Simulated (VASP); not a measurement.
# Si2Au (I4_1/amd) in VASP: single point with PBE

Aim: the single point of Si2Au with PBE.

Everything below comes from runs of VASP 6.6.1. Logs are shortened: lines on timing, memory, paths and dates and some standing lists are left out, and cuts for length are marked.

**1. The cell of the first run**

Symmetry: I4_1/amd, No. 141, tetragonal system. Conventional cell: a = 4.311 Å, b = 4.311 Å, c = 10.837 Å, α = 90.00°, β = 90.00°, γ = 90.00°. Si (site symmetry 2mm) has 3 Au at 2.21 to 2.24 Å and 2 Si at 2.79 Å within 2.9 Å. Within 2.9 Å of Au (site symmetry -4m2) lie 6 Si at 2.21 to 2.24 Å.

**2. Single point, PBE**

Contents of INCAR:

```
SYSTEM = Si2Au
  ALGO = Normal
  EDIFF = 1E-6
  ENCUT = 500
  GGA = PE
  GGA_COMPAT = .FALSE.
  ISIF = 2
  ISMEAR = 0
  LASPH = .TRUE.
  LCHARG = .FALSE.
  LREAL = .FALSE.
  LWAVE = .FALSE.
  NBANDS = 28
  NELM = 120
  PREC = Accurate
  SIGMA = 0.1
```

Contents of KPOINTS:

```
k-points
0
G
  6 6 6
  0 0 0
```

Contents of POSCAR:

```
Si2Au
1.0
   -2.1556146104      2.1556146104      5.4183665531
    2.1556146104     -2.1556146104      5.4183665531
    2.1556146104      2.1556146104     -5.4183665531
Si Au
4 2
Direct
    0.2066000000      0.2066000000      0.0000000000
    0.9566000000      0.4566000000      0.5000000000
    0.5434000000      0.0434000000      0.5000000000
    0.7934000000      0.7934000000      0.0000000000
    0.0000000000      0.0000000000      0.0000000000
    0.7500000000      0.2500000000      0.5000000000
```

Potentials or basis: VASP PAW PBE potentials, release 64 (Si, Au).

Run with:

```
$ cat potpaw_PBE.64/Si/POTCAR potpaw_PBE.64/Au/POTCAR > POTCAR
$ mpirun -np 1 vasp_std > vasp.out
```

OUTCAR:

```text
SYSTEM = Si2Au
   EDIFF = 1E-6
   ENCUT = 500
   GGA = PE
   ISIF = 2
   ISMEAR = 0
   LASPH = .TRUE.
   LREAL = .FALSE.
   NELM = 120
   PREC = Accurate

 ion  position               nearest neighbor table
   1  0.207  0.207  0.000-   6 2.21   6 2.21   5 2.24   3 2.79   3 2.79
   2  0.957  0.457  0.500-   5 2.21   5 2.21   6 2.24   4 2.79   4 2.79
   3  0.543  0.043  0.500-   5 2.21   5 2.21   6 2.24   1 2.79   1 2.79
   4  0.793  0.793  0.000-   6 2.21   6 2.21   5 2.24   2 2.79   2 2.79
   5  0.000  0.000  0.000-   3 2.21   2 2.21   3 2.21   2 2.21   1 2.24   4 2.24   6 3.46   6 3.46
                             6 3.46   6 3.46
   6  0.750  0.250  0.500-   4 2.21   1 2.21   4 2.21   1 2.21   2 2.24   3 2.24   5 3.46   5 3.46
                             5 3.46   5 3.46

  LATTYP: Found a body centered tetragonal cell.
 ALAT       =     4.3112292208
 C/A-ratio  =     2.5136063408

  Lattice vectors:

 A1 = (  -2.1556146104,   2.1556146104,   5.4183665531)
 A2 = (   2.1556146104,  -2.1556146104,   5.4183665531)
 A3 = (   2.1556146104,   2.1556146104,  -5.4183665531)

Analysis of symmetry for initial positions (statically):
=====================================================================
 Subroutine PRICEL returns:
 Original cell was already a primitive cell.

 Routine SETGRP: Setting up the symmetry group for a
 body centered tetragonal supercell.

 Subroutine GETGRP returns: Found 16 space group operations
 (whereof  8 operations were pure point group operations)
 out of a pool of 16 trial point group operations.

The static configuration has the point symmetry D_2d.
 The point group associated with its full space group is D_4h.

Analysis of symmetry for dynamics (positions and initial velocities):
=====================================================================
 Subroutine PRICEL returns:
 Original cell was already a primitive cell.

 Routine SETGRP: Setting up the symmetry group for a
 body centered tetragonal supercell.

 Subroutine GETGRP returns: Found 16 space group operations
 (whereof  8 operations were pure point group operations)
 out of a pool of 16 trial point group operations.

The dynamic configuration has the point symmetry D_2d.
 The point group associated with its full space group is D_4h.

 Subroutine INISYM returns: Found 16 space group operations
 (whereof  8 operations are pure point group operations),
 and found     1 'primitive' translations

----------------------------------------------------------------------------------------

                                     Primitive cell

  volume of cell :     100.7095

  direct lattice vectors                    reciprocal lattice vectors
    -2.155614610  2.155614610  5.418366553     0.000000000  0.231952408  0.092278733
     2.155614610 -2.155614610  5.418366553     0.231952408  0.000000000  0.092278733
     2.155614610  2.155614610 -5.418366553     0.231952408  0.231952408  0.000000000

  length of vectors
     6.217076869  6.217076869  6.217076869     0.249634301  0.249634301  0.328030241

  position of ions in fractional coordinates (direct lattice)
     0.206600000  0.206600000  0.000000000
     0.956600000  0.456600000  0.500000000
     0.543400000  0.043400000  0.500000000
     0.793400000  0.793400000  0.000000000
     0.000000000  0.000000000  0.000000000
     0.750000000  0.250000000  0.500000000

  ion indices of the primitive-cell ions
   primitive index   ion index
                 1           1
                 2           2
                 3           3
                 4           4
                 5           5
                 6           6

----------------------------------------------------------------------------------------

 KPOINTS: k-points

Automatic generation of k-mesh.
 Grid dimensions read from file:
 generate k-points for:    6    6    6

 Generating k-lattice:

  Cartesian coordinates                     Fractional coordinates (reciprocal lattice)
     0.000000000  0.038658735  0.015379789     0.166666667 -0.000000000  0.000000000
     0.038658735  0.000000000  0.015379789    -0.000000000  0.166666667  0.000000000
     0.038658735  0.038658735  0.000000000     0.000000000  0.000000000  0.166666667

  Length of vectors
     0.041605717  0.041605717  0.054671707

  Shift w.r.t. Gamma in fractional coordinates (k-lattice)
     0.000000000  0.000000000  0.000000000

 Subroutine IBZKPT returns following result:
 ===========================================

 Found     30 irreducible k-points:

 Following reciprocal coordinates:
            Coordinates               Weight
  0.000000  0.000000  0.000000      1.000000
  0.166667  0.000000  0.000000      8.000000
  0.333333 -0.000000  0.000000      8.000000
  0.500000 -0.000000  0.000000      4.000000
  0.166667  0.166667  0.000000      8.000000
  0.333333  0.166667  0.000000     16.000000
[... 16 lines left out ...]
 -0.333333 -0.333333  0.166667      8.000000
 -0.166667 -0.333333  0.166667      8.000000
 [... further k-points ...]
   k-points           NKPTS =     30   k-points in BZ     NKDIM =     30   number of bands    NBANDS=     28
   number of dos      NEDOS =    301   number of ions     NIONS =      6
   total plane-waves  NPLWV = 110592
   dimension x,y,z NGX =    48 NGY =   48 NGZ =   48
   dimension x,y,z NGXF=    96 NGYF=   96 NGZF=   96
   ions per type =               4   2
   NGX,Y,Z   is equivalent  to a cutoff of  12.84, 12.84, 12.84 a.u.
   NGXF,Y,Z  is equivalent  to a cutoff of  25.67, 25.67, 25.67 a.u.
 SYSTEM =  Si2Au
   PREC   = accura    normal or accurate (medium, high low for compatibility)
   ISTART =      0    job   : 0-new  1-cont  2-samecut
   ICHARG =      2    charge: 1-file 2-atom 10-const
   ISPIN  =      1    spin polarized calculation?
   LNONCOLLINEAR =      F non collinear calculations
   LSORBIT =      F    spin-orbit coupling
   LASPH  =      T    aspherical Exc in radial PAW
   ENCUT  =  500.0 eV  36.75 Ry    6.06 a.u.  11.34 11.34 11.34*2*pi/ulx,y,z
   NELM   =    120;   NELMIN=  2; NELMDL= -5     # of ELM steps
   EDIFF  = 0.1E-05   stopping-criterion for ELM
   LREAL  =      F    real-space projection
   EDIFFG = 0.1E-04   stopping-criterion for IOM
   NSW    =      0    number of steps for IOM
   IBRION =     -1    ionic relax: 0-MD 1-quasi-New 2-CG
   NFREE  =      0    steps in history (QN), initial steepest desc. (CG)
   ISIF   =      2    stress and relaxation
   ISYM   =      2    0-nonsym 1-usesym 2-fastsym
   POTIM  = 0.5000    time-step for ionic-motion
   TEBEG  =    0.0;   TEEND  =   0.0 temperature during run
   PSTRESS=    0.0 pullay stress
   NELECT =      38.0000    total number of electrons
   NUPDOWN=      -1.0000    fix difference up-down
   EMIN   =  10.00;   EMAX   =-10.00  energy-range for DOS
   EFERMI =   0.00;   METHOD = LEGACY
   ISMEAR =     0;   SIGMA  =   0.10  broadening in eV -4-tet -1-fermi 0-gaus
   EFERMI_NEDOS =   21; number of points for ismear=-14 and -15
   IALGO  =     38    algorithm
   IMIX   =      4    mixing-type and parameters
     AMIX     =   0.40;   BMIX     =  1.00
     AMIX_MAG =   1.60;   BMIX_MAG =  1.00
  volume/ion in A,a.u.               =      16.78       113.27
  Fermi-wavevector in a.u.,A,eV,Ry     =   1.182985  2.235517 19.040714  1.399453
  Thomas-Fermi vector in A             =   2.319228
   LORBIT       =      0    0 simple, 1 ext, 2 COOP (PROOUT), +10 PAW based schemes
   GGA     = PE    functional components
   LHFCALC =     F    Hartree Fock is set to
   AEXX    =    0.0000 exact exchange contribution
   IVDW    =     0    specifies the selected vdW correction
   LEPSILON=     F    determine dielectric tensor
   LRPA    =     F    only Hartree local field effects (RPA)
 non-spin polarized calculation
 Gauss-broadening in eV      SIGMA  =   0.10
  energy-cutoff  :      500.00
  volume of cell :      100.71
 maximum number of plane-waves:      2577
 NGX is ok and might be reduce to    48

 number of electron      38.0000001 magnetization

 Free energy of the ion-electron system (eV)
  ---------------------------------------------------
  ext. energy  EPLUGINS =         0.00000000
  ---------------------------------------------------
  free energy    TOTEN  =       -18.30834556 eV

  energy without entropy =      -18.29643821  energy(sigma->0) =      -18.30239189

 E-fermi :   9.6490     XC(G=0): -10.9148

 val. band max:        9.6410071004   @ k =   0.3333   0.3333   0.0000
 cond. band min:       9.6514479715   @ k =  -0.3333   0.3333   0.1667
 fundamental gap:      0.0104408711
 Fermi energy:         9.6490214534

 k-point     1 :       0.0000    0.0000    0.0000
  band No.  band energies     occupation
      1      -4.6627      2.00000
      2      -1.8823      2.00000
      3      -1.7611      2.00000
      4      -1.0180      2.00000
      5       0.0403      2.00000
      6       0.2811      2.00000
[... 20 lines left out ...]
     27      16.0238      0.00000
     28      16.6779      0.00000

 k-point     2 :       0.1667    0.0000    0.0000
  band No.  band energies     occupation
      1      -4.4467      2.00000
      2      -1.7835      2.00000
      3      -1.7182      2.00000
      4      -0.9730      2.00000
      5       0.0821      2.00000
      6       0.0977      2.00000
[... 20 lines left out ...]
     27      14.8697      0.00000
     28      16.0248      0.00000

 k-point     3 :       0.3333   -0.0000    0.0000
  band No.  band energies     occupation
      1      -3.9092      2.00000
      2      -1.6839      2.00000
      3      -1.5722      2.00000
      4      -0.9315      2.00000
      5      -0.1325      2.00000
      6       0.2268      2.00000
[... 616 lines left out ...]
      3      -1.5667      2.00000
      4      -1.2267      2.00000
      5      -0.0745      2.00000
      6       0.0357      2.00000
[... 20 lines left out ...]
     27      13.6209      0.00000
     28      14.5534      0.00000

 k-point    24 :      -0.1667   -0.3333    0.1667
  band No.  band energies     occupation
      1      -4.1713      2.00000
      2      -2.1998      2.00000
      3      -1.7101      2.00000
      4      -1.1814      2.00000
      5      -0.0041      2.00000
      6       0.1993      2.00000
[... 20 lines left out ...]
     27      13.5544      0.00000
     28      14.4523      0.00000

 [... further k-points ...]

------------------------ aborting loop because EDIFF is reached ----------------------------------------

  FORCE on cell =-STRESS in cart. coord.  units (eV):
  Direction    XX          YY          ZZ          XY          YZ          ZX
  --------------------------------------------------------------------------------------
  -------------------------------------------------------------------------------------
  Total       33.7377610     33.7377610     41.9223617      0.0000000      0.0000000      0.0000000
  in kB      536.7304442    536.7304442    666.9383847      0.0000000      0.0000000      0.0000000
  external PRESSURE =     580.1330910 kB  Pullay stress =       0.0000000 kB

 VOLUME and BASIS-vectors are now :
 -----------------------------------------------------------------------------
  energy-cutoff  :      500.00
  volume of cell :      100.71
      direct lattice vectors                 reciprocal lattice vectors
    -2.155614610  2.155614610  5.418366553     0.000000000  0.231952408  0.092278733
     2.155614610 -2.155614610  5.418366553     0.231952408  0.000000000  0.092278733
     2.155614610  2.155614610 -5.418366553     0.231952408  0.231952408  0.000000000

 POSITION                                       TOTAL-FORCE (eV/Angst)
 -----------------------------------------------------------------------------------
      0.00000      0.00000      2.23887         0.000000     -0.000000      2.297142
      0.00000      2.15561      4.94805        -0.000000      0.000000      2.297142
      0.00000      2.15561      0.47031        -0.000000      0.000000     -2.297142
      0.00000      0.00000      8.59786         0.000000     -0.000000     -2.297142
      0.00000      0.00000      0.00000        -0.000000     -0.000000     -0.000000
      0.00000      2.15561      2.70918        -0.000000     -0.000000     -0.000000
 -----------------------------------------------------------------------------------
    total drift:                               -0.000000      0.000000      0.000000

  FREE ENERGIE OF THE ION-ELECTRON SYSTEM (eV)
  ---------------------------------------------------
  free  energy   TOTEN  =       -18.3083455617 eV

  energy  without entropy=      -18.2964382108  energy(sigma->0) =      -18.30239189
```

Wall time 2 min (1 thread of Intel Xeon (Emerald Rapids), shared host); peak memory 0.35 GiB.

Results:

| Item | Value |
| --- | --- |
| Free energy | -18.3083 eV |
| Pressure | 58.0 GPa |
| Largest force | 2.297 eV/Å |
| Band gap on the k mesh | zero (bands 19 and 20 overlap by 1.83 eV) |

Forces in eV/Å, atoms in the order of the input:
```
Si   0.000  0.000  2.297
Si   0.000  0.000  2.297
Si   0.000  0.000 -2.297
Si   0.000  0.000 -2.297
Au   0.000  0.000  0.000
Au   0.000  0.000  0.000
```

Levels at points of the mesh, in eV from the Fermi level:
| k point | band 16 | band 17 | band 18 | band 19 | band 20 | band 21 | band 22 | band 23 |
| --- | --- | --- | --- | --- | --- | --- | --- | --- |
| (0.00, 0.00, 0.00) | -2.96 | -2.96 | -2.16 | -0.67 | -0.33 | -0.14 | 1.47 | 1.47 |
| (0.50, 0.00, 0.00) | -3.32 | -1.41 | -1.30 | -0.41 | -0.09 | 1.43 | 1.62 | 1.66 |
| (0.50, 0.50, 0.00) | -5.76 | -1.88 | -1.88 | -1.47 | -1.47 | 2.32 | 2.32 | 5.10 |
| (0.50, 0.50, 0.50) | -2.39 | -1.17 | -1.17 | -0.74 | -0.74 | 1.86 | 1.86 | 2.17 |

Caveat: the stress differs along the axes, from 54 to 67 GPa; spin-orbit coupling is left out, which moves the levels of the heavy elements; forces of over 1 eV/Å act on the atoms, so gaps and moduli don't describe the material at rest.
